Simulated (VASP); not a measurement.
# K2Ir (Fm-3m) in VASP: further runs

K2Ir is run at these levels: PBE; tasks: single point, relaxation of cell and atoms.

All numbers are computed with VASP 6.6.1; they aren't measurements. Logs are shortened: lines on timing, memory, paths and dates and some standing lists are left out, and cuts for length are marked.

## Step 1: The cell of the first run

Symmetry: Fm-3m, No. 225, cubic system. Conventional cell: a = 7.779 Å, b = 7.779 Å, c = 7.779 Å, α = 90.00°, β = 90.00°, γ = 90.00°. Within 4.4 Å of K (site symmetry -43m) lie 4 Ir at 3.37 Å and 6 K at 3.89 Å. Ir (site symmetry m-3m) has 8 K at 3.37 Å within 4.4 Å.

## Step 2: Single point, PBE

Input file INCAR:

```
SYSTEM = K2Ir
PREC = Accurate ; ENCUT = 520
EDIFF = 1E-7 ; ISMEAR = 0
SIGMA = 0.1 ; LREAL = .FALSE.
LASPH = .TRUE. ; NELM = 80
ALGO = Fast ; ISIF = 2
LWAVE = .FALSE. ; LCHARG = .FALSE.
GGA = PE ; NBANDS = 20
```

Input file KPOINTS:

```
Automatic mesh
0
G
  10 10 10
  0 0 0
```

Input file POSCAR:

```
K2Ir
1.0
    0.0000000000      3.8897005979      3.8897005979
    3.8897005979      0.0000000000      3.8897005979
    3.8897005979      3.8897005979      0.0000000000
K Ir
2 1
Direct
    0.2500000000      0.2500000000      0.2500000000
    0.7500000000      0.7500000000      0.7500000000
    0.0000000000      0.0000000000      0.0000000000
```

Potentials or basis: VASP PAW PBE potentials, release 64 (K_sv, Ir).

The run is started by

```sh
$ cat potpaw_PBE.64/K_sv/POTCAR potpaw_PBE.64/Ir/POTCAR > POTCAR
$ mpirun -np 1 vasp_std > vasp.out
```

OUTCAR:

```text
SYSTEM = K2Ir
   PREC = Accurate
   ENCUT = 520
   EDIFF = 1E-7
   ISMEAR = 0
   LREAL = .FALSE.
   LASPH = .TRUE.
   NELM = 80
   ISIF = 2
   GGA = PE

 ion  position               nearest neighbor table
   1  0.250  0.250  0.250-   3 3.37   3 3.37   3 3.37   3 3.37
   2  0.750  0.750  0.750-   3 3.37   3 3.37   3 3.37   3 3.37
   3  0.000  0.000  0.000-   2 3.37   2 3.37   2 3.37   1 3.37   2 3.37   1 3.37   1 3.37   1 3.37

  LATTYP: Found a face centered cubic cell.
 ALAT       =     7.7794011958

  Lattice vectors:

 A1 = (   0.0000000000,   3.8897005979,   3.8897005979)
 A2 = (   3.8897005979,   0.0000000000,   3.8897005979)
 A3 = (   3.8897005979,   3.8897005979,   0.0000000000)

Analysis of symmetry for initial positions (statically):
=====================================================================
 Subroutine PRICEL returns:
 Original cell was already a primitive cell.

 Routine SETGRP: Setting up the symmetry group for a
 face centered cubic supercell.

 Subroutine GETGRP returns: Found 48 space group operations
 (whereof 48 operations were pure point group operations)
 out of a pool of 48 trial point group operations.

The static configuration has the point symmetry O_h .

Analysis of symmetry for dynamics (positions and initial velocities):
=====================================================================
 Subroutine PRICEL returns:
 Original cell was already a primitive cell.

 Routine SETGRP: Setting up the symmetry group for a
 face centered cubic supercell.

 Subroutine GETGRP returns: Found 48 space group operations
 (whereof 48 operations were pure point group operations)
 out of a pool of 48 trial point group operations.

The dynamic configuration has the point symmetry O_h .

 Subroutine INISYM returns: Found 48 space group operations
 (whereof 48 operations are pure point group operations),
 and found     1 'primitive' translations

----------------------------------------------------------------------------------------

                                     Primitive cell

  volume of cell :     117.7006

  direct lattice vectors                    reciprocal lattice vectors
     0.000000000  3.889700598  3.889700598    -0.128544598  0.128544598  0.128544598
     3.889700598  0.000000000  3.889700598     0.128544598 -0.128544598  0.128544598
     3.889700598  3.889700598  0.000000000     0.128544598  0.128544598 -0.128544598

  length of vectors
     5.500867339  5.500867339  5.500867339     0.222645775  0.222645775  0.222645775

  position of ions in fractional coordinates (direct lattice)
     0.250000000  0.250000000  0.250000000
     0.750000000  0.750000000  0.750000000
     0.000000000  0.000000000  0.000000000

  ion indices of the primitive-cell ions
   primitive index   ion index
                 1           1
                 2           2
                 3           3

----------------------------------------------------------------------------------------

 KPOINTS: Automatic mesh

Automatic generation of k-mesh.
 Grid dimensions read from file:
 generate k-points for:   10   10   10

 Generating k-lattice:

  Cartesian coordinates                     Fractional coordinates (reciprocal lattice)
    -0.012854460  0.012854460  0.012854460     0.100000000  0.000000000  0.000000000
     0.012854460 -0.012854460  0.012854460     0.000000000  0.100000000  0.000000000
     0.012854460  0.012854460 -0.012854460     0.000000000  0.000000000  0.100000000

  Length of vectors
     0.022264577  0.022264577  0.022264577

  Shift w.r.t. Gamma in fractional coordinates (k-lattice)
     0.000000000  0.000000000  0.000000000

 Subroutine IBZKPT returns following result:
 ===========================================

 Found     47 irreducible k-points:

 Following reciprocal coordinates:
            Coordinates               Weight
  0.000000  0.000000  0.000000      1.000000
  0.100000  0.000000  0.000000      8.000000
  0.200000  0.000000  0.000000      8.000000
  0.300000  0.000000  0.000000      8.000000
  0.400000  0.000000  0.000000      8.000000
  0.500000  0.000000  0.000000      4.000000
[... 16 lines left out ...]
  0.300000  0.300000  0.000000      6.000000
  0.400000  0.300000  0.000000     24.000000
 [... further k-points ...]
   k-points           NKPTS =     47   k-points in BZ     NKDIM =     47   number of bands    NBANDS=     20
   number of dos      NEDOS =    301   number of ions     NIONS =      3
   total plane-waves  NPLWV =  74088
   dimension x,y,z NGX =    42 NGY =   42 NGZ =   42
   dimension x,y,z NGXF=    84 NGYF=   84 NGZF=   84
   ions per type =               2   1
   NGX,Y,Z   is equivalent  to a cutoff of  12.69, 12.69, 12.69 a.u.
   NGXF,Y,Z  is equivalent  to a cutoff of  25.39, 25.39, 25.39 a.u.
 SYSTEM =  K2Ir
   PREC   = accura    normal or accurate (medium, high low for compatibility)
   ISTART =      0    job   : 0-new  1-cont  2-samecut
   ICHARG =      2    charge: 1-file 2-atom 10-const
   ISPIN  =      1    spin polarized calculation?
   LNONCOLLINEAR =      F non collinear calculations
   LSORBIT =      F    spin-orbit coupling
   LASPH  =      T    aspherical Exc in radial PAW
   ENCUT  =  520.0 eV  38.22 Ry    6.18 a.u.  10.23 10.23 10.23*2*pi/ulx,y,z
   NELM   =     80;   NELMIN=  2; NELMDL= -5     # of ELM steps
   EDIFF  = 0.1E-06   stopping-criterion for ELM
   LREAL  =      F    real-space projection
   EDIFFG = 0.1E-05   stopping-criterion for IOM
   NSW    =      0    number of steps for IOM
   IBRION =     -1    ionic relax: 0-MD 1-quasi-New 2-CG
   NFREE  =      0    steps in history (QN), initial steepest desc. (CG)
   ISIF   =      2    stress and relaxation
   ISYM   =      2    0-nonsym 1-usesym 2-fastsym
   POTIM  = 0.5000    time-step for ionic-motion
   TEBEG  =    0.0;   TEEND  =   0.0 temperature during run
   PSTRESS=    0.0 pullay stress
   NELECT =      27.0000    total number of electrons
   NUPDOWN=      -1.0000    fix difference up-down
   EMIN   =  10.00;   EMAX   =-10.00  energy-range for DOS
   EFERMI =   0.00;   METHOD = LEGACY
   ISMEAR =     0;   SIGMA  =   0.10  broadening in eV -4-tet -1-fermi 0-gaus
   EFERMI_NEDOS =   21; number of points for ismear=-14 and -15
   IALGO  =     68    algorithm
   IMIX   =      4    mixing-type and parameters
     AMIX     =   0.40;   BMIX     =  1.00
     AMIX_MAG =   1.60;   BMIX_MAG =  1.00
  volume/ion in A,a.u.               =      39.23       264.76
  Fermi-wavevector in a.u.,A,eV,Ry     =   1.002159  1.893806 13.664636  1.004322
  Thomas-Fermi vector in A             =   2.134628
   LORBIT       =      0    0 simple, 1 ext, 2 COOP (PROOUT), +10 PAW based schemes
   GGA     = PE    functional components
   LHFCALC =     F    Hartree Fock is set to
   AEXX    =    0.0000 exact exchange contribution
   IVDW    =     0    specifies the selected vdW correction
   LEPSILON=     F    determine dielectric tensor
   LRPA    =     F    only Hartree local field effects (RPA)
 non-spin polarized calculation
 RMM-DIIS sequential band-by-band and
 Gauss-broadening in eV      SIGMA  =   0.10
  energy-cutoff  :      520.00
  volume of cell :      117.70
 maximum number of plane-waves:      3218
 NGX is ok and might be reduce to    42

 number of electron      26.9999996 magnetization

 Free energy of the ion-electron system (eV)
  ---------------------------------------------------
  ext. energy  EPLUGINS =         0.00000000
  ---------------------------------------------------
  free energy    TOTEN  =        -7.80187191 eV

  energy without entropy =       -7.70606387  energy(sigma->0) =       -7.75396789

 E-fermi :   0.1984     XC(G=0):  -7.3691

 val. band max:        0.1900217435   @ k =   0.5000   0.4000   0.1000
 cond. band min:       0.2078750106   @ k =   0.4000   0.4000   0.0000
 fundamental gap:      0.0178532671
 Fermi energy:         0.1984268528

 k-point     1 :       0.0000    0.0000    0.0000
  band No.  band energies     occupation
      1     -30.0310      2.00000
      2     -29.9841      2.00000
      3     -13.6145      2.00000
      4     -13.6145      2.00000
      5     -13.6145      2.00000
      6     -13.4419      2.00000
[... 12 lines left out ...]
     19       5.6910      0.00000
     20       5.6910      0.00000

 k-point     2 :       0.1000    0.0000    0.0000
  band No.  band energies     occupation
      1     -30.0298      2.00000
      2     -29.9853      2.00000
      3     -13.6110      2.00000
      4     -13.6106      2.00000
      5     -13.6106      2.00000
      6     -13.4487      2.00000
[... 12 lines left out ...]
     19       5.6745      0.00000
     20       5.6745      0.00000

 k-point     3 :       0.2000    0.0000    0.0000
  band No.  band energies     occupation
      1     -30.0263      2.00000
      2     -29.9885      2.00000
      3     -13.6011      2.00000
      4     -13.5990      2.00000
      5     -13.5990      2.00000
      6     -13.4674      2.00000
[... 12 lines left out ...]
     19       5.6484      0.00000
     20       6.3078      0.00000

 k-point     4 :       0.3000    0.0000    0.0000
  band No.  band energies     occupation
      1     -30.0210      2.00000
      2     -29.9936      2.00000
      3     -13.5862      2.00000
      4     -13.5808      2.00000
      5     -13.5808      2.00000
      6     -13.4928      2.00000
[... 429 lines left out ...]
 k-point    23 :       0.3000    0.3000    0.0000
  band No.  band energies     occupation
      1     -30.0202      2.00000
      2     -29.9941      2.00000
      3     -13.6316      2.00000
      4     -13.6316      2.00000
      5     -13.6050      2.00000
      6     -13.4755      2.00000
[... 12 lines left out ...]
     19       5.5933      0.00000
     20       6.1665      0.00000

 k-point    24 :       0.4000    0.3000    0.0000
  band No.  band energies     occupation
      1     -30.0172      2.00000
      2     -29.9970      2.00000
      3     -13.6375      2.00000
      4     -13.6310      2.00000
      5     -13.6305      2.00000
      6     -13.4465      2.00000
[... 12 lines left out ...]
     19       5.6028      0.00000
     20       6.0031      0.00000

 [... further k-points ...]

------------------------ aborting loop because EDIFF is reached ----------------------------------------

  FORCE on cell =-STRESS in cart. coord.  units (eV):
  Direction    XX          YY          ZZ          XY          YZ          ZX
  --------------------------------------------------------------------------------------
  -------------------------------------------------------------------------------------
  Total        0.0264653      0.0264653      0.0264653      0.0000000      0.0000000     -0.0000000
  in kB        0.3602536      0.3602536      0.3602536      0.0000000      0.0000000     -0.0000000
  external PRESSURE =       0.3602536 kB  Pullay stress =       0.0000000 kB

 VOLUME and BASIS-vectors are now :
 -----------------------------------------------------------------------------
  energy-cutoff  :      520.00
  volume of cell :      117.70
      direct lattice vectors                 reciprocal lattice vectors
     0.000000000  3.889700598  3.889700598    -0.128544598  0.128544598  0.128544598
     3.889700598  0.000000000  3.889700598     0.128544598 -0.128544598  0.128544598
     3.889700598  3.889700598  0.000000000     0.128544598  0.128544598 -0.128544598

 POSITION                                       TOTAL-FORCE (eV/Angst)
 -----------------------------------------------------------------------------------
      1.94485      1.94485      1.94485         0.000000      0.000000      0.000000
      5.83455      5.83455      5.83455        -0.000000     -0.000000     -0.000000
      0.00000      0.00000      0.00000        -0.000000      0.000000      0.000000
 -----------------------------------------------------------------------------------
    total drift:                               -0.000000     -0.000000     -0.000000

  FREE ENERGIE OF THE ION-ELECTRON SYSTEM (eV)
  ---------------------------------------------------
  free  energy   TOTEN  =        -7.8018719070 eV

  energy  without entropy=       -7.7060638667  energy(sigma->0) =       -7.75396789
```

Wall time 5.4 min (1 thread of Oxide Virtual Turin-like, shared host); peak memory 0.28 GiB.

Results:

| Property | Result |
| --- | --- |
| Free energy | -7.8019 eV |
| Pressure | 0.0 GPa |
| Band gap on the k mesh | zero (an odd number of electrons rules out a gap without spin polarisation) |

Levels at points of the mesh, in eV from the Fermi level:
```
           k point  band 10  band 11  band 12  band 13  band 14  band 15  band 16  band 17  band 18  band 19
(0.00, 0.00, 0.00)    -0.18    -0.18    -0.07    -0.07    -0.07     3.07     3.07     3.07     4.94     5.49
(0.50, 0.00, 0.00)    -0.16    -0.15    -0.15    -0.05    -0.05     0.88     3.59     3.59     5.52     5.61
(0.50, 0.50, 0.00)    -0.36    -0.35    -0.04    -0.04     0.03     1.10     3.43     3.48     3.48     5.34
```

Caveat: spin-orbit coupling is left out, which moves the levels of the heavy elements.

## Step 3: Relaxation of cell and atoms, PBE

This run uses another cell than the first one, of 38.18 Å³/atom.

Input file INCAR:

```
ALGO = Fast ; EDIFF = 1E-6
EDIFFG = -0.01 ; ENCUT = 600
GGA = PE ; IBRION = 2
ISIF = 3 ; ISMEAR = 0
LASPH = True ; LCHARG = False
LREAL = False ; LWAVE = False
NELM = 80 ; NSW = 100
PREC = Accurate ; SIGMA = 0.1
```

Input file KPOINTS:

```
k-points
0
Gamma
  10 10 10
```

Input file POSCAR:

```
K2Ir
1.0
    0.0000000000      3.8545410043      3.8545410043
    3.8545410043      0.0000000000      3.8545410043
    3.8545410043      3.8545410043      0.0000000000
K Ir
2 1
Direct
    0.2500000000      0.2500000000      0.2500000000
    0.7500000000      0.7500000000      0.7500000000
    0.0000000000      0.0000000000      0.0000000000
```

Potentials or basis: VASP PAW PBE potentials, release 64 (K_sv, Ir).

The run is started by

```sh
$ cat potpaw_PBE.64/K_sv/POTCAR potpaw_PBE.64/Ir/POTCAR > POTCAR
$ mpirun -np 1 vasp_std > vasp.out
```

Wall time 16 min (1 thread of Oxide Virtual Turin-like, shared host); peak memory 0.38 GiB.

The run converged. Its results:

* Free energy: -7.8021 eV
* Relaxed volume: 39.31 Å³/atom
* Relaxed cell: a = 5.505 Å, b = 5.505 Å, c = 5.505 Å, α = 60.00°, β = 60.00°, γ = 60.00°
* Space group after relaxing (to 0.1 Å): Fm-3m (No. 225)
* Energy gained by relaxing: 1.6 meV/atom
* Ionic steps: 5
* Pressure after relaxing: 0.0 GPa
* Band gap on the k mesh: zero (an odd number of electrons rules out a gap without spin polarisation)

The path:
| step | energy change (eV) | largest force (eV/Å) | pressure (GPa) | volume (Å³) |
| --- | --- | --- | --- | --- |
| 1 | 0.0000 | 0.0000 | 0.39 | 114.54 |
| 2 | -0.0032 | 0.0000 | 0.22 | 116.09 |
| 3 | -0.0042 | 0.0000 | 0.12 | 116.96 |
| 4 | -0.0045 | 0.0000 | -0.09 | 118.71 |
| 5 | -0.0047 | 0.0000 | 0.04 | 117.94 |

Final structure:
```
CELL_PARAMETERS angstrom
0.00000 3.89234 3.89234
3.89234 0.00000 3.89234
3.89234 3.89234 0.00000
ATOMIC_POSITIONS crystal
K 0.25000 0.25000 0.25000
K 0.75000 0.75000 0.75000
Ir 0.00000 0.00000 0.00000
```

Levels at points of the mesh, in eV from the Fermi level:
```csv
k point,band 11,band 12,band 13,band 14,band 15,band 16,band 17
"(0.00, 0.00, 0.00)",-0.18,-0.07,-0.07,-0.07,3.07,3.07,3.07
"(0.50, 0.00, 0.00)",-0.15,-0.15,-0.05,-0.05,0.88,3.58,3.58
"(0.50, 0.50, 0.00)",-0.35,-0.04,-0.04,0.03,1.10,3.43,3.48
```

Caveat: spin-orbit coupling is left out, which moves the levels of the heavy elements.
